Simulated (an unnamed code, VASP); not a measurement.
# ScAl3As4 in VASP and in the unnamed code

Contents of INCAR:

```
SYSTEM = ScAl3As4
PREC = Accurate
ENCUT = 500
EDIFF = 1E-7
ISMEAR = 0
SIGMA = 0.2
LREAL = .FALSE.
LASPH = .TRUE.
NELM = 120
ALGO = Normal
ISIF = 3
LWAVE = .FALSE.
LCHARG = .FALSE.
GGA = PE
IBRION = 2
NSW = 36
EDIFFG = -0.08
GGA_COMPAT = .FALSE.
NELMIN = 4
```

Contents of KPOINTS:

```
regular mesh
0
G
  3 3 3
  0 0 0
```

The input POSCAR:

```
ScAl3As4
1.0
    5.3000000000      0.0000000000      0.0000000000
    0.0000000000      5.3000000000      0.0000000000
    0.0000000000      0.0000000000      5.3000000000
Sc Al As
1 3 4
Direct
    0.0000000000      0.0000000000      0.0000000000
    0.5000000000      0.0000000000      0.5000000000
    0.5000000000      0.5000000000      0.0000000000
    0.0000000000      0.5000000000      0.5000000000
    0.5000000000      0.0000000000      0.0000000000
    0.5000000000      0.5000000000      0.5000000000
    0.0000000000      0.5000000000      0.0000000000
    0.0000000000      0.0000000000      0.5000000000
```

Input for the unnamed code:

```yaml
crystal:
  lattice:
    - [5.3, 0.0, 0.0]
    - [0.0, 5.3, 0.0]
    - [0.0, 0.0, 5.3]
  atoms:
    - { symbol: Sc, position: [0.0, 0.0, 0.0] }
    - { symbol: Al, position: [0.5, 0.0, 0.5] }
    - { symbol: Al, position: [0.5, 0.5, 0.0] }
    - { symbol: Al, position: [0.0, 0.5, 0.5] }
    - { symbol: As, position: [0.5, 0.0, 0.0] }
    - { symbol: As, position: [0.5, 0.5, 0.5] }
    - { symbol: As, position: [0.0, 0.5, 0.0] }
    - { symbol: As, position: [0.0, 0.0, 0.5] }
basis:
  ecutwfc: 420
kpoints:
  mp_grid: { grid: [3, 3, 3] }
hamiltonian:
  xc: pbe
scf:
  occupations: { method: gaussian, width: 0.2 }
  lower_state_search: "off"
output:
  forces: true
  stress: true
  eigenvalues: true
relax:
  adjacent_minimum: "off"
  f_tol: 0.08
  max_steps: 16
  cell: { stress_tol: 0.8 }
```

Alike in both runs: task relaxation of cell and atoms; functional PBE; k mesh 3 × 3 × 3; occupations gaussian, width 0.2 eV; no spin polarisation.

|  | VASP | unnamed code |
| --- | --- | --- |
| version | VASP 6.6.1 | unnamed code |
| potentials or method | VASP PAW PBE potentials, release 64 (Sc_sv, Al, As) | scalar-relativistic, plane waves, PAW |
| plane-wave cutoff (eV) | 500 | 420 |
| valence electrons in the cell | 40 | 80 |

```csv
,VASP,unnamed code,unnamed code less VASP
"gap on the k mesh at the Fermi level, each at its own relaxed structure (eV)",none,none,-
relaxed volume (Å³/atom),19.47,19.43,-0.036
relaxed length of the cell vector where the two differ most in proportion (Å),5.380,5.377,-0.0033
```

A gap of «none» marks a metal or a gap that the smearing closes. VASP's potentials hold 40 valence electrons a cell and the unnamed code's 80, so a difference there can come from the potentials and not from the codes.

The k mesh is coarse, so the values compare programs but aren't converged.

Time and hardware:

- unnamed code: 16 s of wall time on 1 thread of an Arm Neoverse N1, started by `dft run input.yaml --threads 1 --pin off --max-ram 2560MiB --backend cpu --events-out ev --progress --plain --runs-dir out`.

Each time is that of a single run on a host shared with other jobs, which can slow it. The unnamed code's time covers its whole relaxation, of 4 steps. The unnamed code was a development build.
